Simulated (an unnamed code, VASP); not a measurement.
## One calculation of Zr5F, two programs

```
CELL_PARAMETERS angstrom
3.19589 0.00000 0.00000
-1.59795 2.76772 0.00000
0.00000 0.00000 13.93596
ATOMIC_POSITIONS crystal
Zr 0.66667 0.33333 0.87103
Zr 0.33333 0.66667 0.68951
Zr 0.66667 0.33333 0.50000
Zr 0.33333 0.66667 0.31049
Zr 0.66667 0.33333 0.12897
F 0.33333 0.66667 0.00000
```

Change from the starting cell: species swapped into the CeMg5 type (P-6m2, No. 187).

Alike in both runs: functional PBE; k mesh 12 × 12 × 4; occupations gaussian, width 0.1 eV; no spin polarisation.

The unnamed code relaxed the structure, and its values are those at the end. VASP's run is a single point on that final structure, the one shown.

```csv
,VASP,unnamed code
version,VASP 6.6.1,unnamed code
potentials or method,"VASP PAW PBE potentials, release 64 (Zr_sv, F)","scalar-relativistic, plane waves, PAW"
plane-wave cutoff (eV),600,420
valence electrons in the cell,67,67
```

|  | VASP | unnamed code | unnamed code less VASP |
| --- | --- | --- | --- |
| gap on the k mesh at the Fermi level (eV) | none | none | - |
| pressure (GPa) | 0.0 | 0.0 | +0.02 |

A gap of «none» marks a metal or a gap that the smearing closes.

How long it took:

|  | unnamed code | VASP |
| --- | --- | --- |
| wall time | 191 s | not given |
| run on | 1 thread | 1 core |
| processor | Intel Xeon at 2.7 GHz | Intel Xeon 6975P-C (Granite Rapids) |
| launch command | `dft run input.yaml --threads 1 --pin off --max-ram 2560MiB --backend cpu --events-out ev --progress --plain --runs-dir out` | `mpirun -np 1 vasp_std > vasp.out` |

Each time is that of a single run on a shared host, so it is rough. The unnamed code's time covers its whole relaxation, of 7 steps. The unnamed code was a development build.
